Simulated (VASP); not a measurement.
A run of VASP 6.6.1 is set up as follows.

The input POSCAR:

```
Zn18S17
1.0
    5.7180000000      3.3012888392      0.0000000000
   -5.7180000000      3.3012888392      0.0000000000
    0.0000000000      0.0000000000     18.6899900000
Zn S
18 17
Direct
    0.0001186389      0.0000000000     -0.0002292443
    0.3334137317      0.6666380533     -0.0002715093
    0.6667756784      0.3333619467     -0.0002715093
   -0.0194527911      0.0000000000      0.5042213252
    0.3332532280      0.6512279385      0.5033445199
    0.6820252895      0.3487720615      0.5033445199
    0.3337849377      0.3333088482      0.1649927271
    0.6670580595      0.0000000000      0.1648825013
    0.0004760894      0.6666911518      0.1649927271
    0.3336142165      1.0000000000      0.6695878893
    0.6655824119      0.6659507300      0.6689051102
   -0.0003683181      0.3340492700      0.6689051102
    0.3343089285      1.0000000000      0.3239868212
    0.6675771043      0.6668587523      0.3306934418
    0.0007183520      0.3331412477      0.3306934418
    0.3331080306      0.3335743620      0.8344706484
    0.6667064993      0.0000000000      0.8344723095
   -0.0004663314      0.6664256380      0.8344706484
    0.0003292592      0.0000000000      0.1259959114
    0.3337067318      0.6664634817      0.1259675415
    0.6672432500      0.3335365183      0.1259675415
    0.0018914379      0.0000000000      0.6254119759
    0.3329649695      0.6691211538      0.6248721885
    0.6638438157      0.3308788462      0.6248721885
    0.3341604727      0.3336882159      0.2928735394
    0.6679043666      0.0000000000      0.2927166074
    0.0004722569      0.6663117841      0.2928735394
    0.3330590217      1.0000000000      0.7923982047
    0.6664554794      0.6666828339      0.7920249549
   -0.0002273545      0.3333171661      0.7920249549
    0.6663702228      0.6663560549      0.4561978594
    0.0000141680      0.3336439451      0.4561978594
    0.3333875812      0.3333782485      0.9588312741
    0.6668478997      0.0000000000      0.9588416559
    0.0000093327      0.6666217515      0.9588312741
```

File INCAR.step1:

```
PREC = Accurate
ENCUT = 520
ISMEAR = -1
SIGMA = 0.01
LREAL = Auto
LASPH = T
NELM = 150
ISPIN = 2
MAGMOM = 0 0 0 0.5 0.5 0.5 0 0 0 0 0 0 0.5 0 0 0 0 0 0 0 0 0 0 0 0 0 0 0 0 0 0 0 0 0 0
NELECT = 317.0
NBANDS = 186
GGA = PE
ALGO = Normal
EDIFF = 1E-4
LWAVE = T
LCHARG = F
LUSENCCL = F
```

INCAR.step2

```
PREC = Accurate
ENCUT = 520
EDIFF = 1E-8
ISMEAR = -1
SIGMA = 0.01
LREAL = Auto
LASPH = T
NELM = 150
ALGO = Normal
ISIF = 2
LWAVE = F
LCHARG = F
ISPIN = 2
MAGMOM = 0 0 0 0.5 0.5 0.5 0 0 0 0 0 0 0.5 0 0 0 0 0 0 0 0 0 0 0 0 0 0 0 0 0 0 0 0 0 0
LORBIT = 11
METAGGA = R2SCAN
LMIXTAU = T
LEFG = T
NELECT = 317.0
NBANDS = 186
ISTART = 1
LUSENCCL = F
```

Contents of KPOINTS:

```
Automatic mesh
0
Gamma
  3 3 1
```

Potentials or basis: VASP PAW PBE potentials, release 64 (Zn, S).

The run is started by

```console
$ cat potpaw_PBE.64/Zn/POTCAR potpaw_PBE.64/S/POTCAR > POTCAR
$ cp INCAR.step1 INCAR
$ mpirun -np 1 vasp_std > vasp.out
$ cp INCAR.step2 INCAR
$ mpirun -np 1 vasp_std > vasp.out
```

Q: What does it give for the net moment?

A: 1.00 μB per cell.

Q: Estimate the site moments.

A: Zn +0.00, +0.05, +0.03, -0.00 (each value once); S +0.00, +0.01, -0.00, +0.04 (each value once) μB.

Electric field gradients, principal values (V/Å²):
| atom | least | middle | greatest (by size) |
| --- | --- | --- | --- |
| 1 Zn | -4.490 | -4.515 | 9.006 |
| 2 Zn | -4.437 | -4.672 | 9.109 |
| 3 Zn | -4.439 | -4.670 | 9.109 |
| 4 Zn | -37.082 | -65.416 | 102.499 |
| 5 Zn | -35.009 | -61.983 | 96.992 |
| 6 Zn | -35.004 | -61.982 | 96.986 |
| 7 Zn | -12.417 | -13.338 | 25.755 |
| 8 Zn | -12.495 | -13.290 | 25.784 |
| 9 Zn | -12.421 | -13.338 | 25.759 |
| 10 Zn | 8.955 | 10.405 | -19.360 |
| 11 Zn | 9.074 | 9.918 | -18.991 |
| 12 Zn | 9.072 | 9.915 | -18.987 |
| 13 Zn | -58.349 | -58.566 | 116.915 |
| 14 Zn | -8.038 | -8.385 | 16.423 |
| 15 Zn | -8.035 | -8.390 | 16.425 |
| 16 Zn | 2.456 | 2.745 | -5.200 |
| 17 Zn | 2.534 | 2.654 | -5.188 |
| 18 Zn | 2.452 | 2.745 | -5.197 |
| 19 S | 0.590 | 2.353 | -2.943 |
| 20 S | 0.580 | 2.488 | -3.068 |
| 21 S | 0.579 | 2.489 | -3.068 |
| 22 S | -12.077 | -14.401 | 26.478 |
| 23 S | -12.194 | -14.062 | 26.256 |
| 24 S | -12.193 | -14.062 | 26.256 |
| 25 S | -3.700 | -14.122 | 17.823 |
| 26 S | -3.676 | -13.937 | 17.614 |
| 27 S | -3.700 | -14.123 | 17.824 |
| 28 S | -5.533 | -5.584 | 11.117 |
| 29 S | -6.271 | -6.360 | 12.631 |
| 30 S | -6.271 | -6.360 | 12.631 |
| 31 S | 12.523 | 13.985 | -26.509 |
| 32 S | 12.523 | 13.986 | -26.509 |
| 33 S | -1.854 | -1.937 | 3.791 |
| 34 S | -1.808 | -1.987 | 3.795 |
| 35 S | -1.853 | -1.938 | 3.791 |

Caveat: the cell differs from its parent crystal (atoms taken out); without QUAD_EFG the Cq values of the log hold for a quadrupole moment of 1 mb, not for the nuclei.

Timing: the VASP run behind this (35 atoms in its input) took 14 min of wall time on one NVIDIA H100 GPU, with one MPI rank of AMD EPYC 7R13 (Zen 3). The host and GPU were shared, so the time is rough.
